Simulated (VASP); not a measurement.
Set up this calculation in VASP 6.6.1, as the native input.

```yaml
Task: single point
Functional: PBEsol
Potentials_or_basis: VASP PAW PBE potentials, release 64 (Tl_d, Sn_d)
Cutoff: 400 eV
k_mesh: 5 × 4 × 1
Occupations: fermi-dirac, width 0.1 eV
Spin: no spin polarisation
Dipole_correction: yes
Further_INCAR_settings: ALGO = Normal; EDIFF = 1e-06; NBANDS = 35; NELMDL = -8
```

The structure of TlSn lies in POSCAR:

```
TlSn
1.0
    3.6147300000      0.0000000000      0.0000000000
    0.0000000000      4.3750000000      0.0000000000
    0.0000000000      0.0000000000     18.4220950000
Tl Sn
2 2
Direct
    0.0000000000      0.0000000000      0.3528371773
    0.0000000000      0.0000000000      0.5490542742
    0.5000000000      0.5000000000      0.4509457258
    0.5000000000      0.5000000000      0.6471628227
```

The input as run:

INCAR

```
PREC = Accurate
ENCUT = 400
EDIFF = 1E-6
ISMEAR = -1
SIGMA = 0.1
LREAL = F
LASPH = T
NELM = 120
ALGO = Normal
ISIF = 2
LWAVE = F
LCHARG = T
LDIPOL = T
IDIPOL = 3
DIPOL = 0.5 0.5 0.500
GGA = PS
LELF = T
LVHAR = T
LVACPOTAV = T
NBANDS = 35
GGA_COMPAT = F
NELMDL = -8
```

KPOINTS

```
Automatic mesh
0
Gamma
  5 4 1
```

Potentials or basis: VASP PAW PBE potentials, release 64 (Tl_d, Sn_d).

Command:

```bash
$ cat potpaw_PBE.64/Tl_d/POTCAR potpaw_PBE.64/Sn_d/POTCAR > POTCAR
$ mpirun -np 1 vasp_std > vasp.out
```

Results of the run:

```
Largest force          : 0.881 eV/Å
Band gap on the k mesh : zero (bands 27 and 28 overlap by 1.55 eV)
```

Caveat: the PAW data sets were made with another functional, which shifts forces and pressure a little; spin-orbit coupling is left out, which moves the levels of the heavy elements.

Wall time 3.1 min on 1 thread of Intel Xeon 8481C (shared host), peak memory 0.29 GiB.
